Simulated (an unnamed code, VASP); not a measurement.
## Na in VASP and in the unnamed code

File INCAR:

```
PREC = Accurate ; ENCUT = 520
EDIFF = 1E-7 ; ISMEAR = -1
SIGMA = 0.1 ; LREAL = False
LASPH = True ; NELM = 60
ALGO = Normal ; ISIF = 2
LWAVE = False ; LCHARG = False
GGA = B5 ; ALDAX = 1.0
AGGAX = 1.0 ; AGGAC = 1.0
ALDAC = 0.0 ; NBANDS = 14
```

KPOINTS

```
regular mesh
0
Gamma
  11 11 6
```

File POSCAR:

```
Na
1.0
    3.8553582644      0.0000000000      0.0000000000
   -1.9276791322      3.3388381977      0.0000000000
    0.0000000000      0.0000000000      6.2878248269
Na
2
Direct
    0.3333333333      0.6666666667      0.2500000000
    0.6666666667      0.3333333333      0.7500000000
```

Input for the unnamed code:

```yaml
crystal:
  lattice:
    - [3.8553582644, 0.0, 0.0]
    - [-1.9276791322, 3.3388381977, 0.0]
    - [0.0, 0.0, 6.2878248269]
  atoms:
    - { symbol: Na, position: [0.3333333333, 0.6666666667, 0.25] }
    - { symbol: Na, position: [0.6666666667, 0.3333333333, 0.75] }
hamiltonian:
  xc: blyp
  pseudopotentials:
    kind: paw
    paw:
      Na: "pseudopotentials/Na.paw"
basis:
  ecutwfc: 420
  fft_grid_basis: typed
kpoints:
  mp_grid: { grid: [11, 11, 6], shift: [0, 0, 0] }
magnetization:
  spin_polarized: false
scf:
  occupations: { method: fermi_dirac, width: 0.1 }
  lower_state_search: "off"
output:
  stress: true
  write_density: true
  write_potential: true
  elf: true
  volumetric_format: npy
```

Alike in both runs: task single point; functional BLYP; k mesh 11 × 11 × 6; occupations fermi-dirac, width 0.1 eV; no spin polarisation.

|  | VASP | unnamed code |
| --- | --- | --- |
| version | VASP 6.6.1 | unnamed code |
| potentials or method | VASP PAW PBE potentials, release 64 (Na_pv) | plane waves (420 eV) with PAW, scalar-relativistic |
| plane-wave cutoff (eV) | 520 | 420 |
| valence electrons in the cell | 14 | 18 |

```tsv
	VASP	unnamed code	unnamed code less VASP
pressure (GPa)	-0.5	-0.5	+0.02
traceless stress, the component that is largest in VASP (GPa)	0.07	0.07	+0.003
```

VASP's potentials were made for PBE, not for BLYP. VASP's potentials hold 14 valence electrons a cell and the unnamed code's 18, so a difference there can come from the potentials and not from the codes.
